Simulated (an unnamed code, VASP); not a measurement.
Rb2GaIrC6N6: VASP beside the unnamed code

```xyz
16
Lattice="0.0000 5.0735 5.0735 5.0735 0.0000 5.0735 5.0735 5.0735 0.0000" Properties=species:S:1:pos:R:3 pbc="T T T"
Rb    2.5368    2.5368    2.5368
Rb    7.6103    7.6103    7.6103
Ga    0.0000    0.0000    0.0000
Ir    5.0735    5.0735    5.0735
C     1.8960    5.0735    5.0735
C     5.0735    1.8960    5.0735
C     5.0735    5.0735    1.8960
C     8.2510    5.0735    5.0735
C     5.0735    8.2510    5.0735
C     5.0735    5.0735    8.2510
N     3.0660    5.0735    5.0735
N     5.0735    3.0660    5.0735
N     5.0735    5.0735    3.0660
N     7.0810    5.0735    5.0735
N     5.0735    7.0810    5.0735
N     5.0735    5.0735    7.0810
```

Alike in both runs: task single point; functional PBE; k mesh 4 × 4 × 4; occupations gaussian, width 0.1 eV; collinear spin.

|  | VASP | unnamed code |
| --- | --- | --- |
| version | VASP 6.6.1 | unnamed code |
| potentials or method | VASP PAW PBE potentials, release 64 (Rb_sv, Ga_d, Ir_sv_GW, C, N) | scalar-relativistic, plane waves, PAW |
| plane-wave cutoff (eV) | 700 | 420 |
| valence electrons in the cell | 102 | 102 |

```csv
,VASP,unnamed code,unnamed code less VASP
gap on the k mesh at the Fermi level (eV),none,none,-
pressure (GPa),11.7,11.5,-0.17
rms of the force components (eV/Å),1.203,1.127,-0.0756
net moment per atom (μB),0.00,0.00,-0.002
```

Atom by atom the forces differ by 0.184 eV/Å (rms over components). A gap of «none» marks a metal or a gap that the smearing closes. With one functional, cell and mesh, what is left measures potentials, basis and numerics. The unnamed code's warnings: seeded moment not kept.

Spin-orbit coupling is off throughout. Noted on VASP's run: the standard files for N, O and F lose accuracy on very short bonds.

Cost of the runs:

|  | VASP | unnamed code |
| --- | --- | --- |
| wall time | not given | 100 s |
| run on | 1 core | 1 thread |
| processor | Intel Xeon 6975P-C (Granite Rapids) | Arm Neoverse N1 |
| launch command | `mpirun -np 1 vasp_std > vasp.out` | `dft run input.yaml --threads 1 --pin off --max-ram 2560MiB --backend cpu --events-out ev --progress --plain --runs-dir out` |

Each run was timed once on a host shared with other jobs, which can slow it. A time includes anything else that the run computed. The unnamed code was a development build. These times show the scale of the cost.
